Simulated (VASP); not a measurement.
Wanted: the native input for a VASP 6.6.1 run.

| Property | Result |
| --- | --- |
| Task | single point |
| Functional | PBEsol |
| Potentials or basis | VASP PAW PBE potentials, release 64 (Mo_sv, S) |
| Cutoff | 400 eV |
| k mesh | 9 × 9 × 1 |
| Occupations | fermi-dirac, width 0.05 eV |
| Spin | no spin polarisation |
| Dipole correction | no |
| Further INCAR settings | ALGO = Normal; EDIFF = 1e-06; NBANDS = 20; NELMDL = -8 |

The structure of MoS2 lies in POSCAR:

```
MoS2
1.0
    3.0149262849      0.0000000000      0.0000000000
   -1.5074631425      2.6110027533      0.0000000000
    0.0000000000      0.0000000000     18.0000000000
Mo S
1 2
Direct
    0.3333330000      0.6666670000      0.5000000000
    0.6666670000      0.3333330000      0.5891500000
    0.6666670000      0.3333330000      0.4108500000
```

The input as run:

INCAR

```
SYSTEM = MoS2
PREC     = Accurate       ! precision mode
ENCUT    = 400            ! plane-wave cutoff, eV
EDIFF    = 1E-6           ! SCF threshold, eV
ISMEAR   = -1             ! smearing method
SIGMA    = 0.05           ! smearing width, eV
LREAL    = .FALSE.        ! projectors in reciprocal space
LASPH    = .TRUE.         ! aspherical terms in the spheres
NELM     = 120            ! most SCF steps
ALGO     = Normal         ! electronic algorithm
ISIF     = 2              ! what is computed and relaxed
LWAVE    = .FALSE.        ! write WAVECAR
LCHARG   = .FALSE.        ! write CHGCAR
GGA      = PS             ! functional
NBANDS   = 20             ! bands
GGA_COMPAT= .FALSE.      
NELMDL   = -8
```

KPOINTS

```
Automatic mesh
0
G
  9 9 1
  0 0 0
```

Potentials or basis: VASP PAW PBE potentials, release 64 (Mo_sv, S).

The run is started by

```sh
$ cat potpaw_PBE.64/Mo_sv/POTCAR potpaw_PBE.64/S/POTCAR > POTCAR
$ mpirun -np 1 vasp_std > vasp.out
```

Results of the run:

```yaml
Band_gap_on_the_k_mesh: 1.79 eV (least direct gap 2.35 eV)
```

Caveat: there is no dipole correction, which matters where the two faces differ.

Wall time 31 s on 1 thread of Intel(R) Xeon(R) Processor (Emerald Rapids), with other jobs on the host, peak memory 0.21 GiB.
